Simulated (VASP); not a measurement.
# BiMo3 (I4/mmm) in VASP: a series of runs

BiMo3 is run at these levels: PBE; tasks: single point, relaxation of cell and atoms.

Everything below comes from runs of VASP 6.6.1. Logs are shortened: lines on timing, memory, paths and dates and some standing lists are left out, and cuts for length are marked.

### Step 1. The cell of the first run

The structure is tetragonal, space group I4/mmm (No. 139). The conventional cell has a = 3.954 Å, b = 3.954 Å, c = 9.041 Å, α = 90.00°, β = 90.00°, γ = 90.00°. Bi (site symmetry 4/mmm) has 12 Mo at 2.80 to 3.00 Å within 3.7 Å. Within 3.7 Å of Mo (site symmetry 4/mmm) lie 4 Bi at 2.80 Å and 8 Mo at 3.00 Å. Mo (site symmetry -4m2) has 8 Mo at 2.80 to 3.00 Å and 4 Bi at 3.00 Å within 3.7 Å.

### Step 2. Single point, PBE

The input, INCAR:

```
PREC     = Accurate       # precision mode
ENCUT    = 520            # plane-wave cutoff, eV
EDIFF    = 1E-6           # SCF threshold, eV
ISMEAR   = 0              # smearing method
SIGMA    = 0.1            # smearing width, eV
LREAL    = F              # projectors in reciprocal space
LASPH    = T              # aspherical terms in the spheres
NELM     = 80             # most SCF steps
ALGO     = Fast           # electronic algorithm
ISIF     = 2              # what is computed and relaxed
LWAVE    = F              # write WAVECAR
LCHARG   = F              # write CHGCAR
GGA      = PE             # functional
NBANDS   = 36             # bands
KPAR     = 2
```

The input, KPOINTS:

```
regular mesh
0
Gamma
  16 16 16
```

The input, POSCAR:

```
BiMo3
1.0
   -1.9769579482      1.9769579482      4.5205780012
    1.9769579482     -1.9769579482      4.5205780012
    1.9769579482      1.9769579482     -4.5205780012
Bi Mo
1 3
Direct
    0.0000000000      0.0000000000      0.0000000000
    0.5000000000      0.5000000000      0.0000000000
    0.2500000000      0.7500000000      0.5000000000
    0.7500000000      0.2500000000      0.5000000000
```

Potentials or basis: VASP PAW PBE potentials, release 64 (Bi_d, Mo_sv).

Launch:

```sh
$ cat potpaw_PBE.64/Bi_d/POTCAR potpaw_PBE.64/Mo_sv/POTCAR > POTCAR
$ mpirun -np 2 vasp_std > vasp.out
```

OUTCAR:

```text
PREC = Accurate
   ENCUT = 520
   EDIFF = 1E-6
   ISMEAR = 0
   LREAL = F
   LASPH = T
   NELM = 80
   ISIF = 2
   GGA = PE

 ion  position               nearest neighbor table
   1  0.000  0.000  0.000-   2 2.80   2 2.80   2 2.80   2 2.80   4 3.00   3 3.00   4 3.00   3 3.00
                             4 3.00   4 3.00   3 3.00   3 3.00
   2  0.500  0.500  0.000-   1 2.80   1 2.80   1 2.80   1 2.80   4 3.00   3 3.00   4 3.00   4 3.00
                             3 3.00   3 3.00   4 3.00   3 3.00
   3  0.250  0.750  0.500-   4 2.80   4 2.80   4 2.80   4 2.80   2 3.00   1 3.00   2 3.00   2 3.00
                             1 3.00   1 3.00   2 3.00   1 3.00
   4  0.750  0.250  0.500-   3 2.80   3 2.80   3 2.80   3 2.80   2 3.00   1 3.00   2 3.00   1 3.00
                             2 3.00   2 3.00   1 3.00   1 3.00

  LATTYP: Found a body centered tetragonal cell.
 ALAT       =     3.9539158964
 C/A-ratio  =     2.2866333628

  Lattice vectors:

 A1 = (  -1.9769579482,   1.9769579482,   4.5205780012)
 A2 = (   1.9769579482,  -1.9769579482,   4.5205780012)
 A3 = (   1.9769579482,   1.9769579482,  -4.5205780012)

Analysis of symmetry for initial positions (statically):
=====================================================================
 Subroutine PRICEL returns:
 Original cell was already a primitive cell.

 Routine SETGRP: Setting up the symmetry group for a
 body centered tetragonal supercell.

 Subroutine GETGRP returns: Found 16 space group operations
 (whereof 16 operations were pure point group operations)
 out of a pool of 16 trial point group operations.

The static configuration has the point symmetry D_4h.

Analysis of symmetry for dynamics (positions and initial velocities):
=====================================================================
 Subroutine PRICEL returns:
 Original cell was already a primitive cell.

 Routine SETGRP: Setting up the symmetry group for a
 body centered tetragonal supercell.

 Subroutine GETGRP returns: Found 16 space group operations
 (whereof 16 operations were pure point group operations)
 out of a pool of 16 trial point group operations.

The dynamic configuration has the point symmetry D_4h.

 Subroutine INISYM returns: Found 16 space group operations
 (whereof 16 operations are pure point group operations),
 and found     1 'primitive' translations

----------------------------------------------------------------------------------------

                                     Primitive cell

  volume of cell :      70.6722

  direct lattice vectors                    reciprocal lattice vectors
    -1.976957948  1.976957948  4.520578001     0.000000000  0.252913827  0.110605325
     1.976957948 -1.976957948  4.520578001     0.252913827  0.000000000  0.110605325
     1.976957948  1.976957948 -4.520578001     0.252913827  0.252913827  0.000000000

  length of vectors
     5.315294058  5.315294058  5.315294058     0.276041558  0.276041558  0.357674164

  position of ions in fractional coordinates (direct lattice)
     0.000000000  0.000000000  0.000000000
     0.500000000  0.500000000  0.000000000
     0.250000000  0.750000000  0.500000000
     0.750000000  0.250000000  0.500000000

  ion indices of the primitive-cell ions
   primitive index   ion index
                 1           1
                 2           2
                 3           3
                 4           4

----------------------------------------------------------------------------------------

 KPOINTS: regular mesh

Automatic generation of k-mesh.
 Grid dimensions read from file:
 generate k-points for:   16   16   16

 Generating k-lattice:

  Cartesian coordinates                     Fractional coordinates (reciprocal lattice)
     0.000000000  0.015807114  0.006912833     0.062500000  0.000000000  0.000000000
     0.015807114  0.000000000  0.006912833     0.000000000  0.062500000  0.000000000
     0.015807114  0.015807114  0.000000000     0.000000000  0.000000000  0.062500000

  Length of vectors
     0.017252597  0.017252597  0.022354635

  Shift w.r.t. Gamma in fractional coordinates (k-lattice)
     0.000000000  0.000000000  0.000000000

 Subroutine IBZKPT returns following result:
 ===========================================

 Found    349 irreducible k-points:

 Following reciprocal coordinates:
            Coordinates               Weight
  0.000000  0.000000  0.000000      1.000000
  0.062500  0.000000 -0.000000      8.000000
  0.125000  0.000000 -0.000000      8.000000
  0.187500  0.000000  0.000000      8.000000
  0.250000  0.000000 -0.000000      8.000000
  0.312500  0.000000 -0.000000      8.000000
[... 16 lines left out ...]
 -0.125000  0.062500  0.000000     16.000000
 -0.062500  0.062500  0.000000      4.000000
 [... further k-points ...]
   k-points           NKPTS =    349   k-points in BZ     NKDIM =    349   number of bands    NBANDS=     36
   number of dos      NEDOS =    301   number of ions     NIONS =      4
   total plane-waves  NPLWV =  64000
   dimension x,y,z NGX =    40 NGY =   40 NGZ =   40
   dimension x,y,z NGXF=    80 NGYF=   80 NGZF=   80
   ions per type =               1   3
   NGX,Y,Z   is equivalent  to a cutoff of  12.51, 12.51, 12.51 a.u.
   NGXF,Y,Z  is equivalent  to a cutoff of  25.02, 25.02, 25.02 a.u.
 SYSTEM =  unknown system
   PREC   = accura    normal or accurate (medium, high low for compatibility)
   ISTART =      0    job   : 0-new  1-cont  2-samecut
   ICHARG =      2    charge: 1-file 2-atom 10-const
   ISPIN  =      1    spin polarized calculation?
   LNONCOLLINEAR =      F non collinear calculations
   LSORBIT =      F    spin-orbit coupling
   LASPH  =      T    aspherical Exc in radial PAW
   ENCUT  =  520.0 eV  38.22 Ry    6.18 a.u.   9.88  9.88  9.88*2*pi/ulx,y,z
   NELM   =     80;   NELMIN=  2; NELMDL= -5     # of ELM steps
   EDIFF  = 0.1E-05   stopping-criterion for ELM
   LREAL  =      F    real-space projection
[... 7 lines left out ...]
   TEBEG  =    0.0;   TEEND  =   0.0 temperature during run
   PSTRESS=    0.0 pullay stress
   NELECT =      57.0000    total number of electrons
   NUPDOWN=      -1.0000    fix difference up-down
   EMIN   =  10.00;   EMAX   =-10.00  energy-range for DOS
   EFERMI =   0.00;   METHOD = LEGACY
   ISMEAR =     0;   SIGMA  =   0.10  broadening in eV -4-tet -1-fermi 0-gaus
   EFERMI_NEDOS =   21; number of points for ismear=-14 and -15
   IALGO  =     68    algorithm
   IMIX   =      4    mixing-type and parameters
     AMIX     =   0.40;   BMIX     =  1.00
     AMIX_MAG =   1.60;   BMIX_MAG =  1.00
  volume/ion in A,a.u.               =      17.67       119.23
  Fermi-wavevector in a.u.,A,eV,Ry     =   1.523878  2.879712 31.595502  2.322204
  Thomas-Fermi vector in A             =   2.632261
   LORBIT       =      0    0 simple, 1 ext, 2 COOP (PROOUT), +10 PAW based schemes
   GGA     = PE    functional components
   LHFCALC =     F    Hartree Fock is set to
   AEXX    =    0.0000 exact exchange contribution
   IVDW    =     0    specifies the selected vdW correction
   LEPSILON=     F    determine dielectric tensor
   LRPA    =     F    only Hartree local field effects (RPA)
 non-spin polarized calculation
 RMM-DIIS sequential band-by-band and
 Gauss-broadening in eV      SIGMA  =   0.10
  energy-cutoff  :      520.00
  volume of cell :       70.67
 maximum number of plane-waves:      1936
   NGX = 19   NGY = 19   NGZ = 19

 number of electron      57.0000003 magnetization

 Free energy of the ion-electron system (eV)
  ---------------------------------------------------
  ext. energy  EPLUGINS =         0.00000000
  ---------------------------------------------------
  free energy    TOTEN  =       -34.16117737 eV

  energy without entropy =      -34.14158977  energy(sigma->0) =      -34.15138357

 E-fermi :  12.2609     XC(G=0): -12.8266

 val. band max:       12.2575581249   @ k =   0.3750   0.3750   0.0625
 cond. band min:      12.2616889944   @ k =   0.1875   0.1875   0.0625
 fundamental gap:      0.0041308696
 Fermi energy:        12.2608864096

 k-point     1 :       0.0000    0.0000    0.0000
  band No.  band energies     occupation
      1     -48.7802      2.00000
      2     -48.5981      2.00000
      3     -48.5326      2.00000
      4     -23.1068      2.00000
      5     -23.1068      2.00000
      6     -23.1048      2.00000
[... 28 lines left out ...]
     35      15.2257      0.00000
     36      15.2258      0.00000

 k-point     2 :       0.0625    0.0000   -0.0000
  band No.  band energies     occupation
      1     -48.7784      2.00000
      2     -48.5998      2.00000
      3     -48.5328      2.00000
      4     -23.1165      2.00000
      5     -23.1010      2.00000
      6     -23.0861      2.00000
[... 28 lines left out ...]
     35      15.3842      0.00000
     36      15.7583      0.00000

 k-point     3 :       0.1250    0.0000   -0.0000
  band No.  band energies     occupation
      1     -48.7728      2.00000
      2     -48.6046      2.00000
      3     -48.5334      2.00000
      4     -23.1165      2.00000
      5     -23.0839      2.00000
      6     -23.0598      2.00000
[... 28 lines left out ...]
     35      15.7832      0.00000
     36      16.1298      0.00000
[... 742 lines left out ...]
 k-point    23 :      -0.1250    0.0625    0.0000
  band No.  band energies     occupation
      1     -48.7714      2.00000
      2     -48.6061      2.00000
      3     -48.5331      2.00000
      4     -23.1344      2.00000
      5     -23.0677      2.00000
      6     -23.0451      2.00000
[... 28 lines left out ...]
     35      15.5652      0.00000
     36      16.0518      0.00000

 k-point    24 :      -0.0625    0.0625    0.0000
  band No.  band energies     occupation
      1     -48.7767      2.00000
      2     -48.6014      2.00000
      3     -48.5328      2.00000
      4     -23.1279      2.00000
      5     -23.0821      2.00000
      6     -23.0796      2.00000
[... 28 lines left out ...]
     35      15.3538      0.00000
     36      16.1966      0.00000

 [... further k-points ...]

------------------------ aborting loop because EDIFF is reached ----------------------------------------

  FORCE on cell =-STRESS in cart. coord.  units (eV):
  Direction    XX          YY          ZZ          XY          YZ          ZX
  --------------------------------------------------------------------------------------
  -------------------------------------------------------------------------------------
  Total        0.1240253      0.1240253      0.1302702      0.0000000     -0.0000000      0.0000000
  in kB        2.8117192      2.8117192      2.9532953      0.0000000     -0.0000000      0.0000000
  external PRESSURE =       2.8589113 kB  Pullay stress =       0.0000000 kB

 VOLUME and BASIS-vectors are now :
 -----------------------------------------------------------------------------
  energy-cutoff  :      520.00
  volume of cell :       70.67
      direct lattice vectors                 reciprocal lattice vectors
    -1.976957948  1.976957948  4.520578001     0.000000000  0.252913827  0.110605325
     1.976957948 -1.976957948  4.520578001     0.252913827  0.000000000  0.110605325
     1.976957948  1.976957948 -4.520578001     0.252913827  0.252913827  0.000000000

 POSITION                                       TOTAL-FORCE (eV/Angst)
 -----------------------------------------------------------------------------------
      0.00000      0.00000      0.00000         0.000000     -0.000000     -0.000000
      0.00000      0.00000      4.52058         0.000000     -0.000000     -0.000000
      1.97696      0.00000      2.26029         0.000000      0.000000      0.000000
      0.00000      1.97696      2.26029        -0.000000      0.000000      0.000000
 -----------------------------------------------------------------------------------
    total drift:                               -0.000000     -0.000000      0.000000

  FREE ENERGIE OF THE ION-ELECTRON SYSTEM (eV)
  ---------------------------------------------------
  free  energy   TOTEN  =       -34.1611773658 eV

  energy  without entropy=      -34.1415897750  energy(sigma->0) =      -34.15138357
```

Wall time 6.8 min (2 MPI ranks of Intel Xeon 6975P-C (Granite Rapids), shared host); peak memory 0.79 GiB.

What came out:

- Free energy: -34.1612 eV
- Pressure: 0.3 GPa
- Band gap on the k mesh: zero (an odd number of electrons rules out a gap without spin polarisation)

Caveat: spin-orbit coupling is left out, which moves the levels of the heavy elements.

(Part 1 of 2 ends here.)
